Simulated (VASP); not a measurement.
# SiO2 (P3_221) in VASP: further runs, part 2 of 3

VASP 6.6.1. The steps go on from the part before.

### 4 Single point, PBEsol (mode 1 (-64.3 1/cm) frozen in, largest displacement -0.130 Å)

Contents of INCAR:

```
SYSTEM = SiO2
ALGO     = Normal         ! electronic algorithm
EDIFF    = 1E-6           ! SCF threshold, eV
ENCUT    = 600            ! plane-wave cutoff, eV
GGA      = PS             ! functional
GGA_COMPAT= .FALSE.      
ISIF     = 2              ! what is computed and relaxed
ISMEAR   = 0              ! smearing method
LASPH    = .TRUE.         ! aspherical terms in the spheres
LCHARG   = .FALSE.        ! write CHGCAR
LREAL    = .FALSE.        ! projectors in reciprocal space
LWAVE    = .FALSE.        ! write WAVECAR
NBANDS   = 34             ! bands
NELM     = 120            ! most SCF steps
PREC     = Accurate       ! precision mode
SIGMA    = 0.05           ! smearing width, eV
```

Contents of KPOINTS:

```
k-points
0
G
  6 6 4
  0 0 0
```

Contents of POSCAR:

```
SiO2
1.0
    5.0797170108      0.0000000000      0.0000000000
   -2.5398585054      4.3991639754      0.0000000000
    0.0000000000      0.0000000000      5.5590141059
Si O
3 6
Direct
    0.5089069701      0.0000000000      0.0000000000
    0.4910930299      0.4910930299      0.3333333333
    0.0000000000      0.5089069701      0.6666666667
    0.4154623971      0.1886567089      0.1822576187
    0.1886567089      0.4154623971      0.4844090480
    0.8113432911      0.2268056881      0.8489242854
    0.5845376029      0.7731943119      0.1510757146
    0.7731943119      0.5845376029      0.5155909520
    0.2268056881      0.8113432911      0.8177423813
```

Potentials or basis: VASP PAW PBE potentials, release 64 (Si, O).

Launch:

```
$ cat potpaw_PBE.64/Si/POTCAR potpaw_PBE.64/O/POTCAR > POTCAR
$ mpirun -np 1 vasp_std > vasp.out
```

OUTCAR:

```text
SYSTEM = SiO2
   EDIFF = 1E-6
   ENCUT = 600
   GGA = PS
   ISIF = 2
   ISMEAR = 0
   LASPH = .TRUE.
   LREAL = .FALSE.
   NELM = 120
   PREC = Accurate

 ion  position               nearest neighbor table
   1  0.509  0.000  0.000-   7 1.62   6 1.62   4 1.62   9 1.62   2 3.14   3 3.14   2 3.14   3 3.14

   2  0.491  0.491  0.333-   4 1.62   5 1.62   8 1.62   7 1.62   1 3.14   1 3.14   3 3.14   3 3.14

   3  0.000  0.509  0.667-   8 1.62   9 1.62   5 1.62   6 1.62   1 3.14   1 3.14   2 3.14   2 3.14

   4  0.415  0.189  0.182-   2 1.62   1 1.62
   5  0.189  0.415  0.484-   2 1.62   3 1.62
   6  0.811  0.227  0.849-   1 1.62   3 1.62
   7  0.585  0.773  0.151-   1 1.62   2 1.62
   8  0.773  0.585  0.516-   3 1.62   2 1.62
   9  0.227  0.811  0.818-   3 1.62   1 1.62

  LATTYP: Found a hexagonal cell.
 ALAT       =     5.0797170108
 C/A-ratio  =     1.0943550781

  Lattice vectors:

 A1 = (   5.0797170108,   0.0000000000,   0.0000000000)
 A2 = (  -2.5398585054,   4.3991639754,   0.0000000000)
 A3 = (   0.0000000000,   0.0000000000,   5.5590141059)

[... 197 lines left out ...]
 k-point     1 :       0.0000    0.0000    0.0000
  band No.  band energies     occupation
      1     -18.8949      2.00000
      2     -17.4467      2.00000
      3     -17.4467      2.00000
      4     -16.8461      2.00000
      5     -16.8112      2.00000
      6     -16.8112      2.00000
[... 877 lines left out ...]
     33      11.6427      0.00000
     34      11.6599      0.00000

------------------------ aborting loop because EDIFF is reached ----------------------------------------

  FORCE on cell =-STRESS in cart. coord.  units (eV):
  Direction    XX          YY          ZZ          XY          YZ          ZX
  --------------------------------------------------------------------------------------
  -------------------------------------------------------------------------------------
  Total       -0.7874640     -0.7874640     -0.7449255      0.0000000     -0.0000000      0.0000000
  in kB      -10.1562615    -10.1562615     -9.6076238      0.0000000     -0.0000000      0.0000000
  external PRESSURE =      -9.9733822 kB  Pullay stress =       0.0000000 kB

 VOLUME and BASIS-vectors are now :
 -----------------------------------------------------------------------------
  energy-cutoff  :      600.00
  volume of cell :      124.22
      direct lattice vectors                 reciprocal lattice vectors
     5.079717011  0.000000000  0.000000000     0.196861360  0.113657959  0.000000000
    -2.539858505  4.399163975  0.000000000     0.000000000  0.227315919  0.000000000
     0.000000000  0.000000000  5.559014106     0.000000000  0.000000000  0.179888013

 POSITION                                       TOTAL-FORCE (eV/Angst)
 -----------------------------------------------------------------------------------
      2.58510      0.00000      0.00000         0.021647      0.000000     -0.000000
      1.24731      2.16040      1.85300        -0.010823     -0.018747     -0.000000
     -1.29255      2.23877      3.70601        -0.010823      0.018747     -0.000000
      1.63127      0.82993      1.01317         0.045190      0.011407      0.005034
     -0.09689      1.82769      2.69284        -0.012716      0.044839     -0.005034
      3.54534      0.99776      4.71918        -0.032473      0.033432      0.005034
      1.00548      3.40141      0.83983        -0.032473     -0.033432     -0.005034
      2.44297      2.57148      2.86618        -0.012716     -0.044839      0.005034
     -0.90859      3.56923      4.54584         0.045190     -0.011407     -0.005034
 -----------------------------------------------------------------------------------
    total drift:                               -0.000001     -0.000001      0.000000

  FREE ENERGIE OF THE ION-ELECTRON SYSTEM (eV)
  ---------------------------------------------------
  free  energy   TOTEN  =       -73.9925028017 eV

  energy  without entropy=      -73.9925028017  energy(sigma->0) =      -73.99250280
```

OSZICAR:

```text
N       E                     dE             d eps       ncg     rms          rms(c)
DAV:   1     0.307848121991E+03    0.30785E+03   -0.26779E+04  1632   0.145E+03
DAV:   2    -0.609035204029E+02   -0.36875E+03   -0.35467E+03  2158   0.313E+02
DAV:   3    -0.826494577352E+02   -0.21746E+02   -0.21644E+02  2094   0.801E+01
DAV:   4    -0.829035346320E+02   -0.25408E+00   -0.25377E+00  2064   0.963E+00
DAV:   5    -0.829072761550E+02   -0.37415E-02   -0.37398E-02  2068   0.116E+00    0.247E+01
DAV:   6    -0.740890294409E+02    0.88182E+01   -0.31975E+01  1910   0.298E+01    0.122E+01
DAV:   7    -0.740176624205E+02    0.71367E-01   -0.87311E-01  1968   0.454E+00    0.440E+00
DAV:   8    -0.739844845023E+02    0.33178E-01   -0.42875E-02  2030   0.155E+00    0.160E+00
DAV:   9    -0.739899265652E+02   -0.54421E-02   -0.20537E-02  1784   0.102E+00    0.346E-01
DAV:  10    -0.739925204313E+02   -0.25939E-02   -0.44682E-03  1968   0.326E-01    0.103E-01
DAV:  11    -0.739924892776E+02    0.31154E-04   -0.12189E-03  2024   0.199E-01    0.288E-02
DAV:  12    -0.739924986047E+02   -0.93271E-05   -0.37117E-05  2040   0.346E-02    0.226E-02
DAV:  13    -0.739925024193E+02   -0.38147E-05   -0.24783E-05  1832   0.255E-02    0.372E-03
DAV:  14    -0.739925028017E+02   -0.38235E-06   -0.75108E-07  1496   0.516E-03
   1 F= -.73992503E+02 E0= -.73992503E+02  d E =-.292840E-15
```

stdout:

```text
POSCAR found type information on POSCAR SiO
 POSCAR found :  2 types and       9 ions
 scaLAPACK will be used
 -----------------------------------------------------------------------------
|                                                                             |
|                                                                             |
|     You enforced a specific xc type in the INCAR file but a different       |
|     I HOPE YOU KNOW WHAT YOU ARE DOING!                                     |
|                                                                             |
 -----------------------------------------------------------------------------

 LDA part: xc-table for (Slater+PW92), standard interpolation
 POSCAR, INCAR and KPOINTS ok, starting setup
 FFT: planning ... GRIDC
 FFT: planning ... GRID_SOFT
 FFT: planning ... GRID
 WAVECAR not read
 entering main loop
```

Wall time 2.2 min (1 thread of Intel Xeon 6975P-C, shared host); peak memory 0.31 GiB.

What came out:

```yaml
Free_energy: -73.9925 eV
Pressure: -1.0 GPa
Largest_force: 0.047 eV/Å
Band_gap_on_the_k_mesh: 5.53 eV, indirect (least direct gap 5.77 eV)
```

Forces on the atoms (eV/Å):
```
Si   0.022  0.000  0.000
Si  -0.011 -0.019  0.000
Si  -0.011  0.019  0.000
O    0.045  0.011  0.005
O   -0.013  0.045 -0.005
O   -0.032  0.033  0.005
O   -0.032 -0.033 -0.005
O   -0.013 -0.045  0.005
O    0.045 -0.011 -0.005
```

Levels at points of the mesh, in eV from the valence-band top:
| k point | band 21 | band 22 | band 23 | band 24 | band 25 | band 26 | band 27 | band 28 |
| --- | --- | --- | --- | --- | --- | --- | --- | --- |
| (0.00, 0.00, 0.00) | -0.97 | -0.43 | -0.43 | -0.24 | 5.53 | 8.82 | 8.82 | 9.03 |
| (0.50, 0.00, 0.00) | -1.12 | -0.94 | -0.33 | 0.00 | 7.58 | 8.41 | 9.38 | 9.46 |
| (0.00, 0.00, 0.50) | -1.14 | -0.25 | -0.02 | -0.02 | 7.37 | 7.37 | 8.35 | 9.56 |
| (0.50, 0.00, 0.50) | -0.89 | -0.70 | -0.69 | -0.31 | 8.30 | 8.87 | 9.14 | 9.30 |

Caveat: the cell differs from its parent crystal (mode 1 (-64.3 1/cm) frozen in, largest displacement -0.130 Å); the PAW data sets were made with another functional, which shifts forces and pressure a little. A k mesh can miss the band edges.

### 5 Single point, PBEsol (mode 1 (-64.3 1/cm) frozen in, largest displacement +0.228 Å)

Contents of INCAR:

```
PREC = Accurate ; ENCUT = 600
EDIFF = 1E-6 ; ISMEAR = 0
SIGMA = 0.05 ; LREAL = F
LASPH = T ; NELM = 120
ALGO = Normal ; ISIF = 2
LWAVE = F ; LCHARG = F
GGA = PS ; NBANDS = 34
GGA_COMPAT = F
```

Contents of KPOINTS:

```
regular mesh
0
Gamma
  6 6 4
```

Contents of POSCAR:

```
SiO2
1.0
    5.0797170108      0.0000000000      0.0000000000
   -2.5398585054      4.3991639754      0.0000000000
    0.0000000000      0.0000000000      5.5590141059
Si O
3 6
Direct
    0.4844128023      0.0000000000      0.0000000000
    0.5155871977      0.5155871977      0.3333333333
    0.0000000000      0.4844128023      0.6666666667
    0.4154623971      0.2411115553      0.1393825006
    0.2411115553      0.4154623971      0.5272841660
    0.7588884447      0.1743508417      0.8060491673
    0.5845376029      0.8256491583      0.1939508327
    0.8256491583      0.5845376029      0.4727158340
    0.1743508417      0.7588884447      0.8606174994
```

Potentials or basis: VASP PAW PBE potentials, release 64 (Si, O).

Launch:

```
$ cat potpaw_PBE.64/Si/POTCAR potpaw_PBE.64/O/POTCAR > POTCAR
$ mpirun -np 1 vasp_std > vasp.out
```

OUTCAR:

```text
PREC = Accurate
   ENCUT = 600
   EDIFF = 1E-6
   ISMEAR = 0
   LREAL = F
   LASPH = T
   NELM = 120
   ISIF = 2
   GGA = PS

 ion  position               nearest neighbor table
   1  0.484  0.000  0.000-   4 1.63   9 1.63   7 1.63   6 1.63   3 3.15   2 3.15   2 3.15   3 3.15

   2  0.516  0.516  0.333-   7 1.63   8 1.63   5 1.63   4 1.63   1 3.15   1 3.15   3 3.15   3 3.15

   3  0.000  0.484  0.667-   5 1.63   6 1.63   8 1.63   9 1.63   1 3.15   1 3.15   2 3.15   2 3.15

   4  0.415  0.241  0.139-   1 1.63   2 1.63
   5  0.241  0.415  0.527-   3 1.63   2 1.63
   6  0.759  0.174  0.806-   3 1.63   1 1.63
   7  0.585  0.826  0.194-   2 1.63   1 1.63
   8  0.826  0.585  0.473-   2 1.63   3 1.63
   9  0.174  0.759  0.861-   1 1.63   3 1.63

  LATTYP: Found a hexagonal cell.
 ALAT       =     5.0797170108
 C/A-ratio  =     1.0943550781

  Lattice vectors:

 A1 = (   5.0797170108,   0.0000000000,   0.0000000000)
 A2 = (  -2.5398585054,   4.3991639754,   0.0000000000)
 A3 = (   0.0000000000,   0.0000000000,   5.5590141059)

Analysis of symmetry for initial positions (statically):
=====================================================================
 Subroutine PRICEL returns:
 Original cell was already a primitive cell.

 Routine SETGRP: Setting up the symmetry group for a
 hexagonal supercell.

 Subroutine GETGRP returns: Found  6 space group operations
 (whereof  2 operations were pure point group operations)
 out of a pool of 24 trial point group operations.

The static configuration has the point symmetry C_2 .
 The point group associated with its full space group is D_3 .

Analysis of symmetry for dynamics (positions and initial velocities):
=====================================================================
[... 146 lines left out ...]
  Fermi-wavevector in a.u.,A,eV,Ry     =   1.192393  2.253296 19.344779  1.421801
  Thomas-Fermi vector in A             =   2.328432
   LORBIT       =      0    0 simple, 1 ext, 2 COOP (PROOUT), +10 PAW based schemes
   GGA     = PS    functional components
   LHFCALC =     F    Hartree Fock is set to
   AEXX    =    0.0000 exact exchange contribution
   IVDW    =     0    specifies the selected vdW correction
   LEPSILON=     F    determine dielectric tensor
   LRPA    =     F    only Hartree local field effects (RPA)
 non-spin polarized calculation
 Gauss-broadening in eV      SIGMA  =   0.05
  energy-cutoff  :      600.00
  volume of cell :      124.22
 maximum number of plane-waves:      4194
 NGX is ok and might be reduce to    42
   NGX = 21   NGY = 21   NGZ = 23

 number of electron      47.9999997 magnetization

 Free energy of the ion-electron system (eV)
  ---------------------------------------------------
  ext. energy  EPLUGINS =         0.00000000
  ---------------------------------------------------
  free energy    TOTEN  =       -73.98777729 eV

  energy without entropy =      -73.98777729  energy(sigma->0) =      -73.98777729

 E-fermi :   0.5583     XC(G=0):  -8.9075

 val. band max:        0.3328007096   @ k =   0.5000  -0.0000   0.0000
 cond. band min:       5.8111599450   @ k =   0.0000   0.0000   0.0000
 fundamental gap:      5.4783592354
 Fermi energy:         0.5583363292

 k-point     1 :       0.0000    0.0000    0.0000
  band No.  band energies     occupation
      1     -18.8194      2.00000
      2     -17.3890      2.00000
      3     -17.3890      2.00000
      4     -16.8006      2.00000
      5     -16.7605      2.00000
      6     -16.7605      2.00000
[... 877 lines left out ...]
     33      11.5481      0.00000
     34      11.5832      0.00000

------------------------ aborting loop because EDIFF is reached ----------------------------------------

  FORCE on cell =-STRESS in cart. coord.  units (eV):
  Direction    XX          YY          ZZ          XY          YZ          ZX
  --------------------------------------------------------------------------------------
  -------------------------------------------------------------------------------------
  Total       -2.8010077     -2.8010077     -2.7628444      0.0000000     -0.0000000      0.0000000
  in kB      -36.1257974    -36.1257974    -35.6335888      0.0000000     -0.0000000      0.0000000
  external PRESSURE =     -35.9617279 kB  Pullay stress =       0.0000000 kB

 VOLUME and BASIS-vectors are now :
 -----------------------------------------------------------------------------
  energy-cutoff  :      600.00
  volume of cell :      124.22
      direct lattice vectors                 reciprocal lattice vectors
     5.079717011  0.000000000  0.000000000     0.196861360  0.113657959  0.000000000
    -2.539858505  4.399163975  0.000000000     0.000000000  0.227315919  0.000000000
     0.000000000  0.000000000  5.559014106     0.000000000  0.000000000  0.179888013

 POSITION                                       TOTAL-FORCE (eV/Angst)
 -----------------------------------------------------------------------------------
      2.46068      0.00000      0.00000        -0.034893     -0.000000     -0.000000
      1.30952      2.26815      1.85300         0.017447      0.030218     -0.000000
     -1.23034      2.13101      3.70601         0.017447     -0.030218     -0.000000
      1.49804      1.06069      0.77483         0.132208      0.042582      0.048205
      0.16956      1.82769      2.93118        -0.029227      0.135786     -0.048205
      3.41211      0.76700      4.48084        -0.102981      0.093204      0.048205
      0.87225      3.63217      1.07818        -0.102981     -0.093204     -0.048205
      2.70942      2.57148      2.62783        -0.029227     -0.135786      0.048205
     -1.04182      3.33847      4.78418         0.132208     -0.042582     -0.048205
 -----------------------------------------------------------------------------------
    total drift:                               -0.000000      0.000000      0.000001

  FREE ENERGIE OF THE ION-ELECTRON SYSTEM (eV)
  ---------------------------------------------------
  free  energy   TOTEN  =       -73.9877772904 eV

  energy  without entropy=      -73.9877772904  energy(sigma->0) =      -73.98777729
```

Run time: 2.2 min. Hardware: 1 thread of Intel Xeon 6975P-C, shared host; peak memory 0.31 GiB.

What came out:

```
Free energy            : -73.9878 eV
Pressure               : -3.6 GPa
Largest force          : 0.147 eV/Å
Band gap on the k mesh : 5.48 eV, indirect (least direct gap 5.82 eV)
```

Forces on the atoms (eV/Å):
```
Si  -0.035  0.000  0.000
Si   0.017  0.030  0.000
Si   0.017 -0.030  0.000
O    0.132  0.043  0.048
O   -0.029  0.136 -0.048
O   -0.103  0.093  0.048
O   -0.103 -0.093 -0.048
O   -0.029 -0.136  0.048
O    0.132 -0.043 -0.048
```

Levels at points of the mesh, in eV from the valence-band top:
```tsv
k point	band 21	band 22	band 23	band 24	band 25	band 26	band 27	band 28
(0.00, 0.00, 0.00)	-0.94	-0.38	-0.38	-0.34	5.48	8.82	8.82	9.01
(0.50, 0.00, 0.00)	-1.06	-0.87	-0.29	0.00	7.56	8.37	9.27	9.36
(0.00, 0.00, 0.50)	-1.12	-0.19	-0.06	-0.06	7.34	7.34	8.43	9.43
(0.50, 0.00, 0.50)	-0.86	-0.72	-0.64	-0.26	8.15	8.74	9.15	9.31
```

Caveat: the cell differs from its parent crystal (mode 1 (-64.3 1/cm) frozen in, largest displacement +0.228 Å); the PAW data sets were made with another functional, which shifts forces and pressure a little. A k mesh can miss the band edges.

(Continued in part 3 of 3.)
